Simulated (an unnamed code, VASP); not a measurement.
## One calculation of MnPdBrF2, two programs

```
Mn Pd Br F
1.0
     4.13190    0.00000    0.00000
     0.00000    4.13190    0.00000
     0.00000    0.00000    4.13190
Mn Pd Br F
1 1 1 2
Direct
  0.50000 0.50000 0.50000
  0.00000 0.00000 0.00000
  0.00000 0.00000 0.50000
  0.50000 0.00000 0.00000
  0.00000 0.50000 0.00000
```

Alike in both runs: task relaxation of cell and atoms; functional PBE; k mesh 4 × 4 × 4; occupations gaussian, width 0.1 eV; collinear spin.

|  | VASP | unnamed code |
| --- | --- | --- |
| version | VASP 6.6.1 | unnamed code |
| potentials or method | VASP PAW PBE potentials, release 64 (Mn_pv, Pd, Br, F), cutoff 600 eV | scalar-relativistic, plane waves, PAW |
| valence electrons in the cell | 44 | 54 |

The unnamed code gave:

```
gap on the k mesh at the Fermi level, each at its own relaxed structure (eV)  : none
net moment per atom (μB)                                                      : 0.93
size of the moment on the site where the two differ most (μB)                 : 4.40
relaxed volume (Å³/atom)                                                      : 19.22
relaxed length of the cell vector where the two differ most in proportion (Å) : 5.640
```

**Question.** Estimate VASP's values.

**Answer.** gap on the k mesh at the Fermi level, each at its own relaxed structure (eV): none; net moment per atom (μB): 0.93; size of the moment on the site where the two differ most (μB): 4.33; relaxed volume (Å³/atom): 18.35; relaxed length of the cell vector where the two differ most in proportion (Å): 5.225.

Site moments also hang on the region over which each program counts them. A gap of «none» marks a metal or a gap that the smearing closes. One of these differences is far larger than is usual between the two programs; its cause wasn't traced. VASP's potentials hold 44 valence electrons a cell and the unnamed code's 54, so a difference there can come from the potentials and not from the codes.

The k mesh is coarse, so the values compare programs but aren't converged. Noted on VASP's run: the volume moved by over 15 %.

Run times:

- unnamed code: 139 s of wall time on 1 thread of an Intel Xeon at 2.7 GHz, started by `dft run input.yaml --threads 1 --pin off --max-ram 2560MiB --backend cpu --events-out ev --progress --plain --runs-dir out`.

Each time is that of a single run on a shared host, so it is rough. The unnamed code's time covers its whole relaxation, of 14 steps. The unnamed code was a development build.
